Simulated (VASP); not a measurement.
# KC18 in VASP: single point with PBE

Aim: the single point of KC18 with PBE.

All numbers are computed with VASP 6.6.1; they aren't measurements. Logs are shortened: lines on timing, memory, paths and dates and some standing lists are left out, and cuts for length are marked.

### 1 The cell of the first run

The cell holds a slab with vacuum, 19 atoms: a = 7.398 Å, b = 7.398 Å, c = 12.000 Å, α = 90.00°, β = 90.00°, γ = 120.00°.

### 2 Single point, PBE, collinear spin, zero start

Contents of INCAR:

```
PREC = Accurate
ENCUT = 520
EDIFF = 1E-7
ISMEAR = 0
SIGMA = 0.05
LREAL = Auto
LASPH = T
NELM = 150
ALGO = Normal
ISIF = 2
LWAVE = F
LCHARG = F
ISPIN = 2
MAGMOM = 0 0 0 0 0 0 0 0 0 0 0 0 0 0 0 0 0 0 0
LORBIT = 11
GGA = PE
NBANDS = 60
```

Contents of KPOINTS:

```
Automatic mesh
0
Gamma
  2 2 1
```

Contents of POSCAR:

```
KC18
1.0
    7.3980000000      0.0000000000      0.0000000000
   -3.6990000000      6.4068560000      0.0000000000
    0.0000000000      0.0000000000     12.0000000000
C K
18 1
Direct
   -0.0041742660     -0.0019073318      0.0862547500
    0.2177942523      0.1089072394      0.0851844167
   -0.0040878783      0.3310959385      0.0849100000
    0.2179864027      0.4425883772      0.0852991667
   -0.0039786258      0.6647734864      0.0853058333
    0.2181492252      0.7758034518      0.0861273333
    0.3288946523     -0.0022123176      0.0851257500
    0.5511782044      0.1087165062      0.0827588333
    0.3287198674      0.3311558743      0.0834232500
    0.5508994593      0.4423720464      0.0786481667
    0.3290663022      0.6647005957      0.0852477500
    0.5511253724      0.7758590173      0.0853944167
    0.6625871926     -0.0021035278      0.0851561667
    0.8847269627      0.1089913680      0.0852377500
    0.6623282499      0.3308911578      0.0774059167
    0.8848588564      0.4422754312      0.0820600833
    0.6622824684      0.6648150044      0.0833919167
    0.8847809713      0.7760015209      0.0856890000
    0.6737332993      0.4329632194      0.2948789167
```

Potentials or basis: VASP PAW PBE potentials, release 64 (C, K_sv).

Run with:

```bash
$ cat potpaw_PBE.64/C/POTCAR potpaw_PBE.64/K_sv/POTCAR > POTCAR
$ mpirun -np 1 vasp_std > vasp.out
```

OUTCAR:

```text
PREC = Accurate
   ENCUT = 520
   EDIFF = 1E-7
   ISMEAR = 0
   LREAL = Auto
   LASPH = T
   NELM = 150
   ISIF = 2
   ISPIN = 2
   LORBIT = 11
   GGA = PE

 ion  position               nearest neighbor table
   1  0.996  0.998  0.086-   2 1.42  14 1.42  18 1.42
   2  0.218  0.109  0.085-   1 1.42   7 1.42   9 1.42
   3  0.996  0.331  0.085-   4 1.42  14 1.42  16 1.42
   4  0.218  0.443  0.085-   3 1.42  11 1.42   9 1.42
   5  0.996  0.665  0.085-   6 1.42  18 1.43  16 1.43
   6  0.218  0.776  0.086-   7 1.42  11 1.42   5 1.42
   7  0.329  0.998  0.085-   6 1.42   2 1.42   8 1.42
   8  0.551  0.109  0.083-  13 1.42   7 1.42  15 1.42
   9  0.329  0.331  0.083-   4 1.42   2 1.42  10 1.42
  10  0.551  0.442  0.079-   9 1.42  17 1.43  15 1.43  19 2.76
  11  0.329  0.665  0.085-   6 1.42  12 1.42   4 1.42
  12  0.551  0.776  0.085-  13 1.42  11 1.42  17 1.42
  13  0.663  0.998  0.085-  12 1.42  14 1.42   8 1.42
  14  0.885  0.109  0.085-   1 1.42   3 1.42  13 1.42
  15  0.662  0.331  0.077-   8 1.42  16 1.43  10 1.43  19 2.71
  16  0.885  0.442  0.082-   3 1.42   5 1.43  15 1.43
  17  0.662  0.665  0.083-  12 1.42  18 1.43  10 1.43
  18  0.885  0.776  0.086-   1 1.42   5 1.43  17 1.43
  19  0.674  0.433  0.295-  15 2.71  10 2.76

  LATTYP: Found a hexagonal cell.
 ALAT       =     7.3980000000
 C/A-ratio  =     1.6220600162

  Lattice vectors:

 A1 = (   7.3980000000,   0.0000000000,   0.0000000000)
 A2 = (  -3.6990000000,   6.4068560000,   0.0000000000)
 A3 = (   0.0000000000,   0.0000000000,  12.0000000000)

Analysis of symmetry for initial positions (statically):
=====================================================================
 Subroutine PRICEL returns:
 Original cell was already a primitive cell.

 Routine SETGRP: Setting up the symmetry group for a
 hexagonal supercell.

 Subroutine GETGRP returns: Found  1 space group operations
 (whereof  1 operations were pure point group operations)
 out of a pool of 24 trial point group operations.

The static configuration has the point symmetry C_1 .

Analysis of symmetry for dynamics (positions and initial velocities):
=====================================================================
 Subroutine PRICEL returns:
 Original cell was already a primitive cell.

 Routine SETGRP: Setting up the symmetry group for a
 hexagonal supercell.

 Subroutine GETGRP returns: Found  1 space group operations
 (whereof  1 operations were pure point group operations)
 out of a pool of 24 trial point group operations.

The dynamic configuration has the point symmetry C_1 .

Analysis of structural, dynamic, and magnetic symmetry:
=====================================================================
 Subroutine PRICEL returns:
 Original cell was already a primitive cell.

 Routine SETGRP: Setting up the symmetry group for a
 hexagonal supercell.

 Subroutine GETGRP returns: Found  1 space group operations
 (whereof  1 operations were pure point group operations)
 out of a pool of 24 trial point group operations.

The overall configuration has the point symmetry C_1 .

 Subroutine INISYM returns: Found  1 space group operations
 (whereof  1 operations are pure point group operations),
 and found     1 'primitive' translations

----------------------------------------------------------------------------------------

                                     Primitive cell

  volume of cell :     568.7750

  direct lattice vectors                    reciprocal lattice vectors
     7.398000000  0.000000000  0.000000000     0.135171668  0.078041398  0.000000000
    -3.699000000  6.406856000  0.000000000     0.000000000  0.156082796  0.000000000
     0.000000000  0.000000000 12.000000000     0.000000000  0.000000000  0.083333333

  length of vectors
     7.398000000  7.398000054 12.000000000     0.156082797  0.156082796  0.083333333

  position of ions in fractional coordinates (direct lattice)
     0.995825734  0.998092668  0.086254750
     0.217794252  0.108907239  0.085184417
     0.995912122  0.331095938  0.084910000
     0.217986403  0.442588377  0.085299167
     0.996021374  0.664773486  0.085305833
     0.218149225  0.775803452  0.086127333
[... 11 lines left out ...]
     0.884780971  0.776001521  0.085689000
     0.673733299  0.432963219  0.294878917

  ion indices of the primitive-cell ions
   primitive index   ion index
                 1           1
                 2           2
                 3           3
                 4           4
                 5           5
                 6           6
[... 11 lines left out ...]
                18          18
                19          19

----------------------------------------------------------------------------------------

 KPOINTS: Automatic mesh

Automatic generation of k-mesh.
 Grid dimensions read from file:
 generate k-points for:    2    2    1

 Generating k-lattice:

  Cartesian coordinates                     Fractional coordinates (reciprocal lattice)
     0.067585834  0.039020699  0.000000000     0.500000000  0.000000000  0.000000000
     0.000000000  0.078041398  0.000000000     0.000000000  0.500000000  0.000000000
     0.000000000  0.000000000  0.083333333     0.000000000  0.000000000  1.000000000

  Length of vectors
     0.078041399  0.078041398  0.083333333

  Shift w.r.t. Gamma in fractional coordinates (k-lattice)
     0.000000000  0.000000000  0.000000000

 Subroutine IBZKPT returns following result:
 ===========================================

 Found      4 irreducible k-points:

 Following reciprocal coordinates:
            Coordinates               Weight
  0.000000  0.000000  0.000000      1.000000
  0.500000  0.000000  0.000000      1.000000
  0.000000  0.500000  0.000000      1.000000
  0.500000  0.500000  0.000000      1.000000
   k-points           NKPTS =      4   k-points in BZ     NKDIM =      4   number of bands    NBANDS=     60
   number of dos      NEDOS =    301   number of ions     NIONS =     19
   total plane-waves  NPLWV = 282240
   dimension x,y,z NGX =    56 NGY =   56 NGZ =   90
   dimension x,y,z NGXF=   112 NGYF=  112 NGZF=  180
   ions per type =              18   1
   NGX,Y,Z   is equivalent  to a cutoff of  12.58, 12.58, 12.47 a.u.
   NGXF,Y,Z  is equivalent  to a cutoff of  25.17, 25.17, 24.94 a.u.
 SYSTEM =  unknown system
   PREC   = accura    normal or accurate (medium, high low for compatibility)
   ISTART =      0    job   : 0-new  1-cont  2-samecut
   ICHARG =      2    charge: 1-file 2-atom 10-const
   ISPIN  =      2    spin polarized calculation?
   LNONCOLLINEAR =      F non collinear calculations
   LSORBIT =      F    spin-orbit coupling
   LASPH  =      T    aspherical Exc in radial PAW
   ENCUT  =  520.0 eV  38.22 Ry    6.18 a.u.  13.76 13.76 22.31*2*pi/ulx,y,z
   NELM   =    150;   NELMIN=  2; NELMDL= -5     # of ELM steps
   EDIFF  = 0.1E-06   stopping-criterion for ELM
   LREAL  =      T    real-space projection
   EDIFFG = 0.1E-05   stopping-criterion for IOM
   NSW    =      0    number of steps for IOM
   IBRION =     -1    ionic relax: 0-MD 1-quasi-New 2-CG
   NFREE  =      0    steps in history (QN), initial steepest desc. (CG)
   ISIF   =      2    stress and relaxation
   ISYM   =      2    0-nonsym 1-usesym 2-fastsym
   POTIM  = 0.5000    time-step for ionic-motion
   TEBEG  =    0.0;   TEEND  =   0.0 temperature during run
   PSTRESS=    0.0 pullay stress
   NELECT =      81.0000    total number of electrons
   NUPDOWN=      -1.0000    fix difference up-down
   EMIN   =  10.00;   EMAX   =-10.00  energy-range for DOS
   EFERMI =   0.00;   METHOD = LEGACY
   ISMEAR =     0;   SIGMA  =   0.05  broadening in eV -4-tet -1-fermi 0-gaus
   EFERMI_NEDOS =   21; number of points for ismear=-14 and -15
   IALGO  =     38    algorithm
   IMIX   =      4    mixing-type and parameters
     AMIX     =   0.40;   BMIX     =  1.00
     AMIX_MAG =   1.60;   BMIX_MAG =  1.00
  volume/ion in A,a.u.               =      29.94       202.01
  Fermi-wavevector in a.u.,A,eV,Ry     =   0.854915  1.615555  9.944224  0.730880
  Thomas-Fermi vector in A             =   1.971584
   LORBIT       =     11    0 simple, 1 ext, 2 COOP (PROOUT), +10 PAW based schemes
   GGA     = PE    functional components
   LHFCALC =     F    Hartree Fock is set to
   AEXX    =    0.0000 exact exchange contribution
   IVDW    =     0    specifies the selected vdW correction
   LEPSILON=     F    determine dielectric tensor
   LRPA    =     F    only Hartree local field effects (RPA)
 spin polarized calculation
 Gauss-broadening in eV      SIGMA  =   0.05
  energy-cutoff  :      520.00
  volume of cell :      568.78
 maximum number of plane-waves:     15363
 NGX is ok and might be reduce to    56

 number of electron      80.9999999 magnetization      -0.0000000

 number of electron      80.9999999 magnetization       0.0000000

 Free energy of the ion-electron system (eV)
  ---------------------------------------------------
  ext. energy  EPLUGINS =         0.00000000
  ---------------------------------------------------
  free energy    TOTEN  =      -167.17122702 eV

  energy without entropy =     -167.17122702  energy(sigma->0) =     -167.17122702

 E-fermi :   0.1648     XC(G=0):  -4.0441

 val. band max:       -0.0821042154   @ k =   0.0000   0.0000   0.0000
 cond. band min:       0.4316956931   @ k =   0.0000   0.0000   0.0000
 fundamental gap:      0.5137999085
 Fermi energy:         0.1647582210

 spin component 1

 k-point     1 :       0.0000    0.0000    0.0000
  band No.  band energies     occupation
      1     -32.9007      1.00000
      2     -19.5178      1.00000
      3     -17.1837      1.00000
      4     -16.9744      1.00000
      5     -16.9605      1.00000
      6     -16.8700      1.00000
[... 44 lines left out ...]
     51       4.6007      0.00000
     52       4.6174      0.00000
[... 163 lines left out ...]
     51       3.7098      0.00000
     52       3.8554      0.00000
 Fermi energy:         0.1647582210

 spin component 2

 k-point     1 :       0.0000    0.0000    0.0000
  band No.  band energies     occupation
      1     -32.9007      1.00000
      2     -19.5178      1.00000
      3     -17.1837      1.00000
      4     -16.9744      1.00000
      5     -16.9605      1.00000
      6     -16.8700      1.00000
[... 44 lines left out ...]
     51       4.6007      0.00000
     52       4.6174      0.00000
[... 163 lines left out ...]
     51       3.7098      0.00000
     52       3.8554      0.00000
 [bands above 52 left out]

------------------------ aborting loop because EDIFF is reached ----------------------------------------

  FORCE on cell =-STRESS in cart. coord.  units (eV):
  Direction    XX          YY          ZZ          XY          YZ          ZX
  --------------------------------------------------------------------------------------
  -------------------------------------------------------------------------------------
  Total        5.8652728      5.7000384     -0.4820905     -0.1040506      0.2247462      0.0819608
  in kB       16.5218344     16.0563871     -1.3579963     -0.2930993      0.6330855      0.2308748
  external PRESSURE =      10.4067417 kB  Pullay stress =       0.0000000 kB

 VOLUME and BASIS-vectors are now :
 -----------------------------------------------------------------------------
  energy-cutoff  :      520.00
  volume of cell :      568.78
      direct lattice vectors                 reciprocal lattice vectors
     7.398000000  0.000000000  0.000000000     0.135171668  0.078041398  0.000000000
    -3.699000000  6.406856000  0.000000000     0.000000000  0.156082796  0.000000000
     0.000000000  0.000000000 12.000000000     0.000000000  0.000000000  0.083333333

 POSITION                                       TOTAL-FORCE (eV/Angst)
 -----------------------------------------------------------------------------------
      3.67517      6.39464      1.03506        -0.005866      0.004812     -0.001616
      1.20839      0.69775      1.02221         0.002256     -0.015010      0.000088
      6.14303      2.12128      1.01892         0.001498     -0.002902      0.001623
     -0.02447      2.83560      1.02359        -0.014734      0.006941      0.000940
      4.90957      4.25911      1.02367        -0.002449     -0.003699      0.001126
     -1.25583      4.97046      1.03353         0.006722     -0.010351     -0.001579
[... 11 lines left out ...]
      3.67518      4.97173      1.02827        -0.002732     -0.003040      0.002617
      3.38275      2.77393      3.53855         0.034639      0.089077      0.009960
 -----------------------------------------------------------------------------------
    total drift:                                0.014790     -0.014157     -0.029560

  FREE ENERGIE OF THE ION-ELECTRON SYSTEM (eV)
  ---------------------------------------------------
  free  energy   TOTEN  =      -167.1712270183 eV

  energy  without entropy=     -167.1712270183  energy(sigma->0) =     -167.17122702

 total charge

# of ion       s       p       d       tot
------------------------------------------
    1        0.860   1.798   0.000   2.659
    2        0.861   1.795   0.000   2.656
    3        0.860   1.797   0.000   2.657
    4        0.860   1.796   0.000   2.657
    5        0.860   1.795   0.000   2.655
    6        0.860   1.798   0.000   2.659
[... 11 lines left out ...]
   18        0.860   1.794   0.000   2.654
   19        1.952   5.572   0.040   7.564
--------------------------------------------------
tot         17.433  37.917   0.040  55.390

 magnetization (x)

# of ion       s       p       d       tot
------------------------------------------
    1       -0.000  -0.000   0.000  -0.000
    2        0.000  -0.000   0.000   0.000
    3        0.000  -0.000   0.000  -0.000
    4        0.000   0.000   0.000   0.000
    5        0.000   0.000   0.000   0.000
    6        0.000   0.000   0.000   0.000
[... 11 lines left out ...]
   18       -0.000  -0.000   0.000  -0.000
   19       -0.000  -0.000  -0.000  -0.000
--------------------------------------------------
tot         -0.000   0.000  -0.000  -0.000
```

Wall time 10 min (1 thread of Intel Xeon Platinum 8259CL at 2.50GHz (Skylake/Cascade Lake), shared host); peak memory 0.88 GiB.

What came out:

```
Free energy                                           : -167.1712 eV
Largest force                                         : 0.096 eV/Å
Net moment                                            : 0.00 μB per cell
Valence electrons inside the program's atomic spheres : C 2.66, 2.65 (each value once); K 7.56
```

Forces on the atoms (eV/Å):
```
C   -0.006  0.005 -0.002
C    0.002 -0.015  0.000
C    0.001 -0.003  0.002
C   -0.015  0.007  0.001
C   -0.002 -0.004  0.001
C    0.007 -0.010 -0.002
C   -0.011  0.002 -0.001
C    0.000 -0.006  0.001
C    0.002 -0.007 -0.001
C   -0.008 -0.020 -0.004
C   -0.009 -0.012  0.003
C   -0.006 -0.001  0.000
C    0.004  0.000 -0.001
C   -0.007 -0.011 -0.001
C    0.003 -0.016 -0.004
C    0.009  0.002 -0.003
C    0.003  0.003 -0.003
C   -0.003 -0.003  0.003
K    0.035  0.089  0.010
```

Levels at points of the mesh, in eV from the Fermi level:
Spin up:
| k point | band 38 | band 39 | band 40 | band 41 | band 42 | band 43 |
| --- | --- | --- | --- | --- | --- | --- |
| (0.00, 0.00, 0.00) | -3.12 | -0.31 | -0.30 | -0.27 | -0.25 | 0.27 |
| (0.50, 0.00, 0.00) | -2.91 | -2.88 | -2.60 | 0.85 | 1.29 | 1.57 |
| (0.00, 0.50, 0.00) | -2.90 | -2.89 | -2.60 | 0.85 | 1.28 | 1.58 |
| (0.50, 0.50, 0.00) | -2.94 | -2.87 | -2.60 | 0.85 | 1.29 | 1.55 |
Spin down:
| k point | band 38 | band 39 | band 40 | band 41 | band 42 | band 43 |
| --- | --- | --- | --- | --- | --- | --- |
| (0.00, 0.00, 0.00) | -3.12 | -0.31 | -0.30 | -0.27 | -0.25 | 0.27 |
| (0.50, 0.00, 0.00) | -2.91 | -2.88 | -2.60 | 0.85 | 1.29 | 1.57 |
| (0.00, 0.50, 0.00) | -2.90 | -2.89 | -2.60 | 0.85 | 1.28 | 1.58 |
| (0.50, 0.50, 0.00) | -2.94 | -2.87 | -2.60 | 0.85 | 1.29 | 1.55 |

Caveat: the k points lie up to 0.49 Å⁻¹ apart; there is no dipole correction, which matters where the two faces differ; no moment was typed at the start, so none could form.
